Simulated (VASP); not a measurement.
# NiO (Fm-3m) in VASP: single point with PBE

Aim: the single point of NiO with PBE.

All numbers are computed with VASP 6.6.1; they aren't measurements. Logs are shortened: lines on timing, memory, paths and dates and some standing lists are left out, and cuts for length are marked.

## 1. The cell of the first run

It takes space group Fm-3m (No. 225, cubic). Conventional cell: a = 4.203 Å, b = 4.203 Å, c = 4.203 Å, α = 90.00°, β = 90.00°, γ = 90.00°. Within 2.8 Å of Ni (site symmetry m-3m) lie 6 O at 2.10 Å. Within 2.8 Å of O (site symmetry m-3m) lie 6 Ni at 2.10 Å.

## 2. Single point, PBE, collinear spin, ferromagnetic start

INCAR reads:

```
SYSTEM = NiO
ALGO     = Normal         ! electronic algorithm
EDIFF    = 1E-6           ! SCF threshold, eV
ENCUT    = 600            ! plane-wave cutoff, eV
GGA      = PE             ! functional
GGA_COMPAT= .FALSE.      
ISIF     = 2              ! what is computed and relaxed
ISMEAR   = -1             ! smearing method
ISPIN    = 2              ! spin polarisation
LASPH    = .TRUE.         ! aspherical terms in the spheres
LCHARG   = .TRUE.         ! write CHGCAR
LELF     = .TRUE.         ! ELF
LMAXMIX  = 4              ! l up to which the mixer works
LORBIT   = 11             ! projections on sites
LREAL    = .FALSE.        ! projectors in reciprocal space
LVHAR    = .TRUE.       
LWAVE    = .FALSE.        ! write WAVECAR
MAGMOM   = 2 0            ! initial moments
NBANDS   = 19             ! bands
NELM     = 200            ! most SCF steps
PREC     = Accurate       ! precision mode
SIGMA    = 0.1            ! smearing width, eV
```

KPOINTS reads:

```
k-points
0
G
  10 10 10
  0 0 0
```

POSCAR reads:

```
NiO
1.0
    0.0000000000      2.1013316300      2.1013316300
    2.1013316300      0.0000000000      2.1013316300
    2.1013316300      2.1013316300      0.0000000000
Ni O
1 1
Direct
    0.0000000000      0.0000000000      0.0000000000
    0.5000000000      0.5000000000      0.5000000000
```

Potentials or basis: VASP PAW PBE potentials, release 64 (Ni, O).

Started as:

```bash
$ cat potpaw_PBE.64/Ni/POTCAR potpaw_PBE.64/O/POTCAR > POTCAR
$ mpirun -np 1 vasp_std > vasp.out
```

OUTCAR:

```text
SYSTEM = NiO
   EDIFF = 1E-6
   ENCUT = 600
   GGA = PE
   ISIF = 2
   ISMEAR = -1
   ISPIN = 2
   LASPH = .TRUE.
   LORBIT = 11
   LREAL = .FALSE.
   NELM = 200
   PREC = Accurate

 ion  position               nearest neighbor table
   1  0.000  0.000  0.000-   2 2.10   2 2.10   2 2.10   2 2.10   2 2.10   2 2.10
   2  0.500  0.500  0.500-   1 2.10   1 2.10   1 2.10   1 2.10   1 2.10   1 2.10

  LATTYP: Found a face centered cubic cell.
 ALAT       =     4.2026632600

  Lattice vectors:

 A1 = (   0.0000000000,   2.1013316300,   2.1013316300)
 A2 = (   2.1013316300,   0.0000000000,   2.1013316300)
 A3 = (   2.1013316300,   2.1013316300,   0.0000000000)

Analysis of symmetry for initial positions (statically):
=====================================================================
 Subroutine PRICEL returns:
 Original cell was already a primitive cell.

 Routine SETGRP: Setting up the symmetry group for a
 face centered cubic supercell.

 Subroutine GETGRP returns: Found 48 space group operations
 (whereof 48 operations were pure point group operations)
 out of a pool of 48 trial point group operations.

The static configuration has the point symmetry O_h .

Analysis of symmetry for dynamics (positions and initial velocities):
=====================================================================
 Subroutine PRICEL returns:
 Original cell was already a primitive cell.

 Routine SETGRP: Setting up the symmetry group for a
 face centered cubic supercell.

 Subroutine GETGRP returns: Found 48 space group operations
 (whereof 48 operations were pure point group operations)
 out of a pool of 48 trial point group operations.

The dynamic configuration has the point symmetry O_h .

Analysis of structural, dynamic, and magnetic symmetry:
=====================================================================
 Subroutine PRICEL returns:
 Original cell was already a primitive cell.

 Routine SETGRP: Setting up the symmetry group for a
 face centered cubic supercell.

 Subroutine GETGRP returns: Found 48 space group operations
 (whereof 48 operations were pure point group operations)
 out of a pool of 48 trial point group operations.

The overall configuration has the point symmetry O_h .

 Subroutine INISYM returns: Found 48 space group operations
 (whereof 48 operations are pure point group operations),
 and found     1 'primitive' translations

----------------------------------------------------------------------------------------

                                     Primitive cell
[... 113 lines left out ...]
  Fermi-wavevector in a.u.,A,eV,Ry     =   1.558153  2.944483 33.032799  2.427842
  Thomas-Fermi vector in A             =   2.661699
   LORBIT       =     11    0 simple, 1 ext, 2 COOP (PROOUT), +10 PAW based schemes
   GGA     = PE    functional components
   LHFCALC =     F    Hartree Fock is set to
   AEXX    =    0.0000 exact exchange contribution
   IVDW    =     0    specifies the selected vdW correction
   LEPSILON=     F    determine dielectric tensor
   LRPA    =     F    only Hartree local field effects (RPA)
 spin polarized calculation
  energy-cutoff  :      600.00
  volume of cell :       18.56
 maximum number of plane-waves:       636
   NGX = 11   NGY = 11   NGZ = 11

 number of electron      16.0000011 magnetization       1.6815826

 Free energy of the ion-electron system (eV)
  ---------------------------------------------------
  ext. energy  EPLUGINS =         0.00000000
  ---------------------------------------------------
  free energy    TOTEN  =       -11.49894242 eV

  energy without entropy =      -11.45727961  energy(sigma->0) =      -11.47811102

 E-fermi :   7.6198     XC(G=0): -12.5705

 val. band max:        7.6139577482   @ k =   0.3000   0.2000   0.0000
 cond. band min:       7.6445233451   @ k =   0.4000   0.3000   0.1000
 fundamental gap:      0.0305655970
 Fermi energy:         7.6197510849

 spin component 1

 k-point     1 :       0.0000    0.0000    0.0000
  band No.  band energies     occupation
      1     -12.5751      1.00000
      2       4.5851      1.00000
      3       4.5852      1.00000
      4       4.6966      1.00000
      5       4.6966      1.00000
      6       4.6966      1.00000
[... 517 lines left out ...]
     18      39.4641      0.00000
     19      39.6691      0.00000

 [... further k-points ...]

 spin component 2

 k-point     1 :       0.0000    0.0000    0.0000
  band No.  band energies     occupation
      1     -12.1656      1.00000
      2       5.1681      1.00000
      3       5.1681      1.00000
      4       5.1681      1.00000
      5       5.8370      1.00000
      6       5.8372      1.00000
[... 517 lines left out ...]
     18      39.7699      0.00000
     19      39.9591      0.00000

 [... further k-points ...]

------------------------ aborting loop because EDIFF is reached ----------------------------------------

  FORCE on cell =-STRESS in cart. coord.  units (eV):
  Direction    XX          YY          ZZ          XY          YZ          ZX
  --------------------------------------------------------------------------------------
  -------------------------------------------------------------------------------------
  Total        0.0813581      0.0813581      0.0813581      0.0000000      0.0000000      0.0000000
  in kB        7.0242082      7.0242082      7.0242082      0.0000000      0.0000000      0.0000000
  external PRESSURE =       7.0242082 kB  Pullay stress =       0.0000000 kB

 VOLUME and BASIS-vectors are now :
 -----------------------------------------------------------------------------
  energy-cutoff  :      600.00
  volume of cell :       18.56
      direct lattice vectors                 reciprocal lattice vectors
     0.000000000  2.101331630  2.101331630    -0.237944355  0.237944355  0.237944355
     2.101331630  0.000000000  2.101331630     0.237944355 -0.237944355  0.237944355
     2.101331630  2.101331630  0.000000000     0.237944355  0.237944355 -0.237944355

 POSITION                                       TOTAL-FORCE (eV/Angst)
 -----------------------------------------------------------------------------------
      0.00000      0.00000      0.00000         0.000000      0.000000      0.000000
      2.10133      2.10133      2.10133         0.000000      0.000000      0.000000
 -----------------------------------------------------------------------------------
    total drift:                                0.000000     -0.000000     -0.000000

  FREE ENERGIE OF THE ION-ELECTRON SYSTEM (eV)
  ---------------------------------------------------
  free  energy   TOTEN  =       -11.4989424232 eV

  energy  without entropy=      -11.4572796136  energy(sigma->0) =      -11.47811102

 total charge

# of ion       s       p       d       tot
------------------------------------------
    1        0.325   0.389   8.242   8.956
    2        1.554   3.411   0.000   4.965
--------------------------------------------------
tot          1.880   3.800   8.242  13.922

 magnetization (x)

# of ion       s       p       d       tot
------------------------------------------
    1        0.011   0.014   1.366   1.391
    2        0.026   0.222   0.000   0.249
--------------------------------------------------
tot          0.038   0.237   1.366   1.640
```

stdout:

```text
POSCAR found type information on POSCAR NiO
 POSCAR found :  2 types and       2 ions
 scaLAPACK will be used
 LDA part: xc-table for (Slater+PW92), standard interpolation
 POSCAR, INCAR and KPOINTS ok, starting setup
 FFT: planning ... GRIDC
 FFT: planning ... GRID_SOFT
 FFT: planning ... GRID
 WAVECAR not read
 entering main loop
```

It took 28 s on 1 thread of Intel Xeon 8481C, shared host; peak memory 0.17 GiB.

Results:

```
Free energy                                           : -11.4989 eV
Pressure                                              : 0.7 GPa
Net moment                                            : 1.68 μB per cell
Site moments                                          : Ni +1.39; O +0.25 μB
Valence electrons inside the program's atomic spheres : Ni 8.96; O 4.96
```

Caveat: a cell with one magnetic atom can't hold antiferromagnetic order, which such compounds often take; semilocal functionals often make such compounds metallic where correlation or magnetic order opens a gap, which also shifts bond lengths. With open d or f shells a metallic result of PBE can be an artefact of self-interaction; +U or a hybrid may open a gap.
